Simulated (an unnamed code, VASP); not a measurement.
# One calculation of Sr, two programs

```
Sr
1.0
    10.33976    0.00000    0.00000
    -5.16988    8.95449    0.00000
     0.00000    0.00000    4.99251
Sr
1
Direct
  0.00000 0.00000 0.00000
```

Alike in both runs: task single point; functional LDA; k mesh 6 × 6 × 8; occupations gaussian, width 0.05 eV; no spin polarisation.

```csv
,VASP,unnamed code
version,VASP 6.6.1,unnamed code
potentials or method,"VASP PAW LDA potentials, release 64 (Sr_sv)","scalar-relativistic, plane waves, PAW"
plane-wave cutoff (eV),520,420
valence electrons in the cell,10,10
```

```tsv
	VASP	unnamed code	unnamed code less VASP
gap on the k mesh at the Fermi level (eV)	0.70	0.69	-0.003
least direct gap on the mesh (eV)	0.72	0.72	-0.003
pressure (GPa)	-0.1	-0.1	0.00
traceless stress, the component that is largest in VASP (GPa)	-0.17	-0.17	0.000
```

LDA's correlation is that of Perdew and Zunger in VASP and of Perdew and Wang (1992) in the unnamed code.

Run times:

- unnamed code: 4.3 s of wall time on 1 thread (processor not recorded), started by `dft run input.yaml --threads 1 --pin off --max-ram 1228MiB --backend cpu --events-out ev --progress --plain --runs-dir out`.

Each time is that of a single run on a shared host, so it is rough. A time includes anything else that the run computed. The unnamed code was a development build.
